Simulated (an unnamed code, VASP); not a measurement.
## NbRu3: VASP beside the unnamed code

```
Nb Ru
1.0
     3.88000   -0.03880   -0.03880
    -0.03880    3.88000   -0.03880
    -0.03880   -0.03880    3.88000
Nb Ru
1 3
Direct
  0.00000 0.00000 0.00000
  0.00000 0.50000 0.50000
  0.50000 0.00000 0.50000
  0.50000 0.50000 0.00000
```

Change from the starting cell: equal xy, yz and zx shear strains of -2 %, crystal datasets.

Alike in both runs: task electric field gradients; functional LDA; k mesh 9 × 9 × 9; occupations fermi-dirac, width 0.05 eV; no spin polarisation.

|  | VASP | unnamed code |
| --- | --- | --- |
| version | VASP 6.6.1 | unnamed code |
| potentials or method | VASP PAW LDA potentials, release 64 (Nb_sv, Ru_pv), cutoff 520 eV | all-electron PAW with datasets made for the crystal, scalar-relativistic |

```csv
,VASP,unnamed code,unnamed code less VASP
pressure (GPa),-10.6,-11.1,-0.42
"traceless stress, the component that is largest in VASP (GPa)",3.20,3.19,-0.013
size of Vzz on the site where it differs most (V/Å²),16.2,14.5,-1.70
```

LDA's correlation is that of Perdew and Zunger in VASP and of Perdew and Wang (1992) in the unnamed code. The unnamed code ran all-electron here, and VASP with PAW potentials.

Cost of the runs:

- unnamed code: 53 s of wall time on 1 thread of an Arm Neoverse V1, started by `dft run input.yaml --threads 1 --pin off --max-ram 4096MiB --backend cpu --events-out ev --progress --plain --runs-dir out`.

Each time is that of a single run on a host shared with other jobs, which can slow it. A run may also have computed things that aren't shown. The unnamed code was a development build. These times show the scale of the cost.
